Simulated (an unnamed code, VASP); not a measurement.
Given: the input of a run of the unnamed code on SiO2.

File input.yaml:

```yaml
crystal:
  lattice:
    - [0.0, 4.71625711, 7.3627753715]
    - [2.3595806657, 0.0, 7.3627753715]
    - [2.3595806657, 4.71625711, 0.0]
  atoms:
    - { symbol: Si, position: [0.93676892, 0.93676892, 0.56323108] }
    - { symbol: Si, position: [0.68676892, 0.68676892, 0.31323108] }
    - { symbol: Si, position: [0.31323108, 0.31323108, 0.68676892] }
    - { symbol: Si, position: [0.56323108, 0.56323108, 0.93676892] }
    - { symbol: O, position: [0.0634396, 0.4365604, 0.0634396] }
    - { symbol: O, position: [0.4365604, 0.0634396, 0.4365604] }
    - { symbol: O, position: [0.8134396, 0.1865604, 0.8134396] }
    - { symbol: O, position: [0.1865604, 0.8134396, 0.1865604] }
    - { symbol: O, position: [0.125, 0.625, 0.625] }
    - { symbol: O, position: [0.625, 0.625, 0.625] }
    - { symbol: O, position: [0.625, 0.625, 0.125] }
    - { symbol: O, position: [0.625, 0.125, 0.625] }
kpoints:
  mp_grid: { grid: [6, 6, 6] }
scf:
  occupations: { method: fermi_dirac, width: 0.05 }
hamiltonian:
  xc: lda
  pseudopotentials: { kind: all_electron, lapw: { basis_error: 0.002 } }
output:
  forces: true
  stress: true
relax:
  f_tol: 0.005
  max_steps: 60
  cell: {}
```

Potentials or basis: all-electron LAPW, scalar-relativistic.

Run with:

```console
$ dft run input.yaml --threads 8 --pin off --max-ram 24576MiB --backend cpu --events-out ev --progress --plain --runs-dir out
```

Q: Set up the same calculation for VASP 6.6.1. Potentials there: VASP PAW LDA potentials, release 64 (Si, O).

A: As run (the cutoff follows the program's own potentials):

File INCAR:

```
SYSTEM = SiO2
PREC = Accurate
ENCUT = 600
EDIFF = 1E-6
ISMEAR = -1
SIGMA = 0.05
LREAL = .FALSE.
LASPH = .TRUE.
NELM = 80
ALGO = Normal
ISIF = 3
LWAVE = .FALSE.
LCHARG = .FALSE.
IBRION = 2
NSW = 80
EDIFFG = -0.005
```

The input KPOINTS:

```
Automatic mesh
0
G
  6 6 6
  0 0 0
```

File POSCAR:

```
SiO2
1.0
    0.0000000000      4.7162571100      7.3627753715
    2.3595806657      0.0000000000      7.3627753715
    2.3595806657      4.7162571100      0.0000000000
Si O
4 8
Direct
    0.9367689200      0.9367689200      0.5632310800
    0.6867689200      0.6867689200      0.3132310800
    0.3132310800      0.3132310800      0.6867689200
    0.5632310800      0.5632310800      0.9367689200
    0.0634396000      0.4365604000      0.0634396000
    0.4365604000      0.0634396000      0.4365604000
    0.8134396000      0.1865604000      0.8134396000
    0.1865604000      0.8134396000      0.1865604000
    0.1250000000      0.6250000000      0.6250000000
    0.6250000000      0.6250000000      0.6250000000
    0.6250000000      0.6250000000      0.1250000000
    0.6250000000      0.1250000000      0.6250000000
```

Potentials or basis: VASP PAW LDA potentials, release 64 (Si, O).

Run with:

```console
$ cat potpaw_LDA.64/Si/POTCAR potpaw_LDA.64/O/POTCAR > POTCAR
$ mpirun -np 1 vasp_std > vasp.out
```

Both were run:

|  | VASP | unnamed code | unnamed code less VASP |
| --- | --- | --- | --- |
| relaxed volume (Å³/atom) | 13.52 | 13.50 | -0.013 |
| relaxed length of the cell vector where the two differ most in proportion (Å) | 7.711 | 7.709 | -0.0017 |

LDA's correlation is that of Perdew and Zunger in VASP and of Perdew and Wang (1992) in the unnamed code. The unnamed code ran all-electron here, and VASP with PAW potentials.

Noted on the unnamed code's run: the k mesh is thin for a metal, which can move the energy by tens of meV per atom.

Time and hardware:

|  | unnamed code | VASP |
| --- | --- | --- |
| wall time | 5.5 min | not given |
| run on | 8 threads | 1 core |
| processor | Intel Xeon at 2.5 GHz (Skylake/Cascade Lake) | virtual AMD Turin |
| launch command | `dft run input.yaml --threads 8 --pin off --max-ram 24576MiB --backend cpu --events-out ev --progress --plain --runs-dir out` | `mpirun -np 1 vasp_std > vasp.out` |

Each run was timed once on a host shared with other jobs, which can slow it. The unnamed code's time covers its whole relaxation, of 6 steps. The unnamed code was a development build.
